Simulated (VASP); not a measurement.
Input of a VASP 6.6.1 run:

File INCAR:

```
  PREC = Accurate
  ENCUT = 520
  EDIFF = 1E-8
  ISMEAR = 0
  SIGMA = 0.01
  LREAL = False
  LASPH = True
  NELM = 120
  ALGO = Normal
  ISIF = 2
  LWAVE = False
  LCHARG = False
  GGA = PE
  LEPSILON = True
  GGA_COMPAT = False
```

Contents of KPOINTS:

```
regular mesh
0
Gamma
  6 6 6
```

The input POSCAR:

```
ZrO2
1.0
    3.5850310000      0.0000000000      0.0000000000
    1.7925155000      3.1047279194      0.0000000000
    1.7925155000      1.0349093065      2.9271655540
Zr O
1 2
Direct
    0.0000000000      0.0000000000      0.0000000000
    0.2500000000      0.2500000000      0.2500000000
    0.7500000000      0.7500000000      0.7500000000
```

Potentials or basis: VASP PAW PBE potentials, release 64 (Zr_sv, O).

Run with:

```bash
$ cat potpaw_PBE.64/Zr_sv/POTCAR potpaw_PBE.64/O/POTCAR > POTCAR
$ mpirun -np 1 vasp_std > vasp.out
```

What does it give for the electronic dielectric tensor (diagonal)?

5.78.

Predict the Born charges (mean of the diagonal).

Zr +5.76; O -2.88 e.

Estimate the band gap on the k mesh.

3.39 eV (least direct gap 3.84 eV).

Electronic dielectric tensor:
```
5.78 0.00 0.00
0.00 5.78 0.00
0.00 0.00 5.78
```

A k mesh can miss the band edges.

Time and hardware: the VASP run behind this (3 atoms in its input) took 5 min on one MPI rank of AMD EPYC 7R13 (Zen 3). The host was shared with other jobs.
